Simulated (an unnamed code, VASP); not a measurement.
One calculation of MnCu5, two programs

Contents of INCAR:

```
SYSTEM = MnCu5
ALGO = Normal
EDIFF = 1E-6
ENCUT = 600
GGA = PE
GGA_COMPAT = .FALSE.
ISIF = 2
ISMEAR = 0
ISPIN = 2
KPAR = 4
LASPH = .TRUE.
LCHARG = .TRUE.
LMAXMIX = 4
LORBIT = 11
LREAL = .FALSE.
LVHAR = .TRUE.
LWAVE = .FALSE.
MAGMOM = 2.67 0 0 0 0 0
NBANDS = 47
NELM = 200
PREC = Accurate
SIGMA = 0.1
```

File KPOINTS:

```
k-points
0
G
  18 18 4
  0 0 0
```

File POSCAR:

```
MnCu5
1.0
    2.5619182178      0.0000000000      0.0000000000
   -1.2809591089      2.2186862591      0.0000000000
    0.0000000000      0.0000000000     12.7222839855
Mn Cu
1 5
Direct
    0.3333333333      0.6666666667      0.0000000000
    0.6666666667      0.3333333333      0.1684127678
    0.6666666667      0.3333333333      0.5000000000
    0.6666666667      0.3333333333      0.8315872322
    0.3333333333      0.6666666667      0.3349574895
    0.3333333333      0.6666666667      0.6650425105
```

Input for the unnamed code:

```yaml
crystal:
  lattice:
    - [2.5619182178, 0.0, 0.0]
    - [-1.2809591089, 2.2186862591, 0.0]
    - [0.0, 0.0, 12.7222839855]
  atoms:
    - { symbol: Mn, position: [0.3333333333, 0.6666666667, 0.0], spin: 2.67 }
    - { symbol: Cu, position: [0.6666666667, 0.3333333333, 0.1684127678] }
    - { symbol: Cu, position: [0.6666666667, 0.3333333333, 0.5] }
    - { symbol: Cu, position: [0.6666666667, 0.3333333333, 0.8315872322] }
    - { symbol: Cu, position: [0.3333333333, 0.6666666667, 0.3349574895] }
    - { symbol: Cu, position: [0.3333333333, 0.6666666667, 0.6650425105] }
basis:
  ecutwfc: 420
kpoints:
  mp_grid: { grid: [18, 18, 4] }
  band_path:
    path:
      - [[0.0, 0.0, 0.0], [0.5, 0.0, 0.0], [0.33333333, 0.33333333, 0.0], [0.0, 0.0, 0.0], [0.0, 0.0, 0.5], [0.5, 0.0, 0.5], [0.33333333, 0.33333333, 0.5], [0.0, 0.0, 0.5]]
      - [[0.5, 0.0, 0.5], [0.5, 0.0, 0.0]]
      - [[0.33333333, 0.33333333, 0.5], [0.33333333, 0.33333333, 0.0]]
    npoints: 14
hamiltonian:
  xc: pbe
scf:
  occupations: { method: gaussian, width: 0.1 }
  n_extra_bands: 15
output:
  forces: true
  stress: true
  eigenvalues: true
  populations: true
  dos: { projected: true, de: 0.02, nscf_kmesh: { grid: [22, 22, 5] } }
  bader: true
  write_density: true
  write_potential: true
  elf: true
  volumetric_format: npy
magnetization:
  spin_polarized: true
checkpoint:
  read: start.run
  write: ck
  compress: false
  write_wavefunctions: false
  write_every: 100000
```

Alike in both runs: task single point; functional PBE; k mesh 18 × 18 × 4; occupations gaussian, width 0.1 eV; collinear spin.

```csv
,VASP,unnamed code
version,VASP 6.6.1,unnamed code
potentials or method,"VASP PAW PBE potentials, release 64 (Mn_pv, Cu)","scalar-relativistic, plane waves, PAW"
plane-wave cutoff (eV),600,420
valence electrons in the cell,68,110
```

```csv
,VASP,unnamed code,unnamed code less VASP
gap on the k mesh at the Fermi level (eV),none,none,-
pressure (GPa),0.5,0.0,-0.55
net moment per atom (μB),0.44,0.43,-0.006
size of the moment on the site where the two differ most (μB),2.49,2.43,-0.063
```

Site moments also hang on the region over which each program counts them. A gap of «none» marks a metal or a gap that the smearing closes. VASP's potentials hold 68 valence electrons a cell and the unnamed code's 110, so a difference there can come from the potentials and not from the codes. The unnamed code's warnings: look outside group, minimisation memory short, stability check not made.

Cost of the runs:

- unnamed code: 11 min of wall time on 1 thread of an Intel Xeon at 2.5 GHz (Skylake/Cascade Lake), started by `dft run input.yaml --threads 1 --pin off --max-ram 2560MiB --backend cpu --events-out ev --progress --plain --runs-dir out`.

Each time is that of a single run on a host shared with other jobs, which can slow it. A time includes anything else that the run computed. The unnamed code was a development build. These times show the scale of the cost.
